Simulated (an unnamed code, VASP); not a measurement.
**Two plane-wave programs on Ru**

```
Ru
1.0
     0.00000    2.78119    2.78119
     2.78119    0.00000    2.78119
     2.78119    2.78119    0.00000
Ru
2
Direct
  0.12500 0.12500 0.12500
  0.87500 0.87500 0.87500
```

Alike in both runs: task single point; functional LDA; k mesh 11 × 11 × 11; occupations fermi-dirac, width 0.1 eV; no spin polarisation.

|  | VASP | unnamed code |
| --- | --- | --- |
| version | VASP 6.6.1 | unnamed code |
| potentials or method | VASP PAW LDA potentials, release 64 (Ru_pv), cutoff 520 eV | plane waves (420 eV) with PAW, scalar-relativistic |
| valence electrons in the cell | 28 | 32 |

The unnamed code gave:

* pressure (GPa): -16.8

Question: Which values does VASP return?

Answer: Pressure (GPa): -16.3.

LDA's correlation is that of Perdew and Zunger in VASP and of Perdew and Wang (1992) in the unnamed code. VASP's potentials hold 28 valence electrons a cell and the unnamed code's 32, so a difference there can come from the potentials and not from the codes.
